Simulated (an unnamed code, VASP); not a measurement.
# Hf5S3 in VASP and in the unnamed code

```
Hf S
1.0
     5.09386    0.00000    0.00000
    -2.54693    4.41142    0.00000
     0.00000    0.00000    9.04587
Hf S
5 3
Direct
  0.00000 0.00000 0.65435
  0.00000 0.00000 0.34565
  0.33333 0.66667 0.50000
  0.66667 0.33333 0.50000
  0.00000 0.00000 0.00000
  0.50000 0.00000 0.00000
  0.00000 0.50000 0.00000
  0.50000 0.50000 0.00000
```

Alike in both runs: functional PBE; k mesh 3 × 3 × 3; occupations gaussian, width 0.2 eV; no spin polarisation.

The unnamed code relaxed the structure, and its values are those at the end. VASP's run is a single point on that final structure, the one shown.

|  | VASP | unnamed code |
| --- | --- | --- |
| version | VASP 6.6.1 | unnamed code |
| potentials or method | VASP PAW PBE potentials, release 64 (Hf_pv, S) | scalar-relativistic, plane waves, PAW |
| plane-wave cutoff (eV) | 500 | 420 |
| valence electrons in the cell | 68 | 148 |

|  | VASP | unnamed code | unnamed code less VASP |
| --- | --- | --- | --- |
| gap on the k mesh at the Fermi level (eV) | none | none | - |
| pressure (GPa) | -0.1 | 0.3 | +0.37 |
| rms of the force components (eV/Å) | 0.021 | 0.001 | -0.0205 |

A gap of «none» marks a metal or a gap that the smearing closes. VASP's potentials hold 68 valence electrons a cell and the unnamed code's 148, so a difference there can come from the potentials and not from the codes.

The k mesh is coarse, so the values compare programs but aren't converged. Spin-orbit coupling is off throughout.

Run times:

- unnamed code: 217 s of wall time on 1 thread of an AMD EPYC 7571, started by `dft run input.yaml --threads 1 --pin off --max-ram 2560MiB --backend cpu --events-out ev --progress --plain --runs-dir out`.

Each time is that of a single run on a shared host, so it is rough. The unnamed code's time covers its whole relaxation, of 10 steps. The unnamed code was a development build.
